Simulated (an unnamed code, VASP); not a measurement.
## Two plane-wave programs on Te

```xyz
2
Lattice="4.1878 0.0000 0.0000 -2.0939 3.6267 0.0000 0.0000 0.0000 4.2975" Properties=species:S:1:pos:R:3 pbc="T T T"
Te    0.0000    2.4178    1.0744
Te    2.0939    1.2089    3.2231
```

Alike in both runs: task single point; functional BLYP; k mesh 10 × 10 × 8; occupations fermi-dirac, width 0.1 eV; no spin polarisation.

```csv
,VASP,unnamed code
version,VASP 6.6.1,unnamed code
potentials or method,"VASP PAW PBE potentials, release 64 (Te)","plane waves (420 eV) with PAW, scalar-relativistic"
plane-wave cutoff (eV),500,420
valence electrons in the cell,12,32
```

The unnamed code gave:

| Property | Result |
| --- | --- |
| pressure (GPa) | 3.5 |
| traceless stress, the component that is largest in VASP (GPa) | 1.10 |

Problem. What did VASP give for the same quantities?

Solution. Pressure (GPa): 3.7; traceless stress, the component that is largest in VASP (GPa): 1.17.

VASP's potentials were made for PBE, not for BLYP. VASP's potentials hold 12 valence electrons a cell and the unnamed code's 32, so a difference there can come from the potentials and not from the codes.

Neither program's run includes spin-orbit coupling.

How long it took:

|  | VASP | unnamed code |
| --- | --- | --- |
| wall time | not given | 2.3 s |
| run on | 1 core | 2 threads |
| processor | Intel Xeon 8259CL | Arm Neoverse V2 |
| launch command | `mpirun -np 1 vasp_std > vasp.out` | not recorded |

Each time is that of a single run on a shared host, so it is rough. A time includes anything else that the run computed. The unnamed code was a development build.
